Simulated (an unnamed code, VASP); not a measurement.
# WC in VASP and in the unnamed code

The input INCAR:

```
SYSTEM = WC
PREC     = Accurate       ! precision mode
ENCUT    = 1000           ! plane-wave cutoff, eV
EDIFF    = 1E-8           ! SCF threshold, eV
ISMEAR   = -1             ! smearing method
SIGMA    = 0.05           ! smearing width, eV
LREAL    = .FALSE.        ! projectors in reciprocal space
LASPH    = .TRUE.         ! aspherical terms in the spheres
NELM     = 120            ! most SCF steps
ALGO     = Normal         ! electronic algorithm
ISIF     = 2              ! what is computed and relaxed
LWAVE    = .FALSE.        ! write WAVECAR
LCHARG   = .FALSE.        ! write CHGCAR
GGA      = PS             ! functional
LEFG     = .TRUE.       
NBANDS   = 16             ! bands
GGA_COMPAT= .FALSE.
```

Contents of KPOINTS:

```
Automatic mesh
0
G
  13 13 12
  0 0 0
```

The input POSCAR:

```
WC
1.0
    2.8810343969      0.0000000000      0.0000000000
   -1.4405171984      2.4950489769      0.0000000000
    0.0000000000      0.0000000000      2.8100128507
W C
1 1
Direct
    0.0000000000      0.0000000000      0.0000000000
    0.6666666667      0.3333333333      0.5000000000
```

Input for the unnamed code:

```yaml
crystal:
  lattice:
    - [2.8810343969, 0.0, 0.0]
    - [-1.4405171984, 2.4950489769, 0.0]
    - [0.0, 0.0, 2.8100128507]
  atoms:
    - { symbol: W, position: [0.0, 0.0, 0.0] }
    - { symbol: C, position: [0.6666666667, 0.3333333333, 0.5] }
kpoints:
  mp_grid: { grid: [13, 13, 12] }
scf:
  occupations: { method: fermi_dirac, width: 0.05 }
hamiltonian:
  xc: pbesol
  pseudopotentials: { kind: paw }
output:
  forces: true
  stress: true
  eigenvalues: true
  efg: { contact_densities: true }
  write_density: true
  write_potential: true
  elf: true
  volumetric_format: npy
```

Change from the starting cell: volume scaled by 0.98, PAW files.

Alike in both runs: task electric field gradients; functional PBEsol; k mesh 13 × 13 × 12; occupations fermi-dirac, width 0.05 eV; no spin polarisation.

|  | VASP | unnamed code |
| --- | --- | --- |
| version | VASP 6.6.1 | unnamed code |
| potentials or method | VASP PAW PBE potentials, release 64 (W_sv, C_h) | PAW with the unnamed code's default frozen-core files, scalar-relativistic |
| plane-wave cutoff (eV) | 1000 | 420 |
| valence electrons in the cell | 18 | 18 |

The unnamed code gave:

* size of Vzz on the site where it differs most (V/Å²): 151.7

Task: Estimate VASP's values.

Result: Size of Vzz on the site where it differs most (V/Å²): 155.8.

VASP's potentials were made for PBE, not for PBEsol.

Neither program's run includes spin-orbit coupling.

Cost of the runs:

- unnamed code: 6.2 s of wall time on 1 thread of an Intel Xeon Platinum 8488C (Sapphire Rapids), started by `dft run input.yaml --threads 1 --pin off --max-ram 3072MiB --backend cpu --events-out ev --progress --plain --runs-dir out`.

Each run was timed once on a shared host, so it is rough. A run may also have computed things that aren't shown. The unnamed code was a development build. These times show the scale of the cost.
